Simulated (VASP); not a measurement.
Set up this calculation in VASP 6.6.1, as the native input.

* Task: single point
* Functional: r2SCAN
* Potentials or basis: VASP PAW PBE potentials, release 64 (Ra_sv, S)
* Cutoff: 520 eV
* k mesh: 6 × 6 × 6
* Occupations: gaussian, width 0.05 eV
* Spin: no spin polarisation
* Dipole correction: no
* Further INCAR settings: ALGO = Normal; EDIFF = 1e-06

Crystal: RaS.

```
Ra S
1.0
     4.48476    0.00000    0.00000
    -2.24238    3.88391    0.00000
     0.00000    0.00000    4.09192
Ra S
1 1
Direct
  0.00000 0.00000 0.00000
  0.66667 0.33333 0.50000
```

These files were run (other wordings do the same):

POSCAR

```
RaS
1.0
    4.4847563236      0.0000000000      0.0000000000
   -2.2423781618      3.8839129060      0.0000000000
    0.0000000000      0.0000000000      4.0919199607
Ra S
1 1
Direct
    0.0000000000      0.0000000000      0.0000000000
    0.6666666667      0.3333333333      0.5000000000
```

INCAR.step1

```
SYSTEM = RaS
ALGO = Normal ; EDIFF = 1E-4
ENCUT = 520 ; GGA = PE
ISMEAR = -5 ; LASPH = .TRUE.
LCHARG = .FALSE. ; LREAL = .FALSE.
LWAVE = .TRUE. ; NELM = 60
PREC = Accurate ; SIGMA = 0.05
```

INCAR.step2

```
SYSTEM = RaS
ALGO = Normal ; EDIFF = 1E-6
ENCUT = 520 ; ISIF = 2
ISMEAR = 0 ; ISTART = 1
LASPH = .TRUE. ; LCHARG = .FALSE.
LMIXTAU = .TRUE. ; LORBIT = 11
LREAL = .FALSE. ; LWAVE = .FALSE.
METAGGA = R2SCAN ; NELM = 60
PREC = Accurate ; SIGMA = 0.05
```

KPOINTS

```
k-points
0
G
  6 6 6
  0 0 0
```

Potentials or basis: VASP PAW PBE potentials, release 64 (Ra_sv, S).

Command:

```sh
$ cat potpaw_PBE.64/Ra_sv/POTCAR potpaw_PBE.64/S/POTCAR > POTCAR
$ cp INCAR.step1 INCAR
$ mpirun -np 1 vasp_std > vasp.out
$ cp INCAR.step2 INCAR
$ mpirun -np 1 vasp_std > vasp.out
```

Results of the run:

| Property | Result |
| --- | --- |
| Pressure | 0.0 GPa |
| Band gap on the k mesh | 2.44 eV |
| Valence electrons inside the program's atomic spheres | Ra 7.54; S 3.75 |

Caveat: the PAW data sets were made with another functional, which shifts forces and pressure a little; spin-orbit coupling is left out, which moves the levels of the heavy elements.

It took 78 s on 1 thread of AMD EPYC 9R45 96-Core Processor (Zen 5), with other jobs on the host, peak memory 0.19 GiB.
